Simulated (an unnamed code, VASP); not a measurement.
**C in VASP and in the unnamed code**

The input INCAR:

```
SYSTEM = C
ALGO     = Normal         ! electronic algorithm
EDIFF    = 1E-6           ! SCF threshold, eV
ENCUT    = 520            ! plane-wave cutoff, eV
GGA      = PE             ! functional
ISIF     = 2              ! what is computed and relaxed
ISMEAR   = -1             ! smearing method
LASPH    = .TRUE.         ! aspherical terms in the spheres
LCHARG   = .FALSE.        ! write CHGCAR
LREAL    = .FALSE.        ! projectors in reciprocal space
LWAVE    = .FALSE.        ! write WAVECAR
NBANDS   = 11             ! bands
NELM     = 100            ! most SCF steps
PREC     = Accurate       ! precision mode
SIGMA    = 0.05           ! smearing width, eV
```

KPOINTS

```
k-points
0
G
  18 18 18
  0 0 0
```

POSCAR

```
C
1.0
    0.0000000000      2.1270000000      3.4484400000
    1.2280000000      0.0000000000      3.4484400000
    1.2280000000      2.1270000000      0.0000000000
C
2
Direct
    0.1666700000      0.8333300000      0.1666700000
    0.8333300000      0.1666700000      0.8333300000
```

Input for the unnamed code:

```yaml
crystal:
  lattice:
    - [0.0, 2.127, 3.44844]
    - [1.228, 0.0, 3.44844]
    - [1.228, 2.127, 0.0]
  atoms:
    - { symbol: C, position: [0.16667, 0.83333, 0.16667] }
    - { symbol: C, position: [0.83333, 0.16667, 0.83333] }
kpoints:
  mp_grid: { grid: [18, 18, 18] }
  band_path:
    path:
      - [0.0, 0.0, 0.0]
      - [0.5, 0.0, 0.5]
      - [1.0, 0.5, 0.5]
      - [0.5, 0.5, 0.0]
      - [0.0, 0.0, 0.0]
      - [0.0, 0.3650324185, 0.3650324185]
      - [1.0, 0.6349675815, 0.6349675815]
      - [1.0, 0.5, 0.5]
      - [0.5, 0.0, 0.5]
    npoints: 5
scf:
  occupations: { method: fermi_dirac, width: 0.05 }
hamiltonian:
  xc: pbe
  pseudopotentials: { kind: all_electron, lapw: { basis_error: 0.00025 } }
output:
  forces: true
  stress: true
  eigenvalues: true
```

Change from the starting cell: zz strain of +3 %.

Alike in both runs: task single point; functional PBE; k mesh 18 × 18 × 18; occupations fermi-dirac, width 0.05 eV; no spin polarisation.

```csv
,VASP,unnamed code
version,VASP 6.6.1,unnamed code
potentials or method,"VASP PAW PBE potentials, release 64 (C), cutoff 520 eV","all-electron LAPW, scalar-relativistic"
```

```csv
,VASP,unnamed code,unnamed code less VASP
pressure (GPa),4.6,4.1,-0.50
"traceless stress, the component that is largest in VASP (GPa)",-1.95,-1.35,+0.598
```

The unnamed code ran all-electron here, and VASP with PAW potentials.

Cost of the runs:

- unnamed code: 126 s of wall time on 1 thread of an Arm Neoverse V1, started by `dft run input.yaml --threads 1 --pin off --max-ram 3072MiB --backend cpu --events-out ev --progress --plain --runs-dir out`.

Each run was timed once on a shared host, so it is rough. A time includes anything else that the run computed. The unnamed code was a development build. These times show the scale of the cost.
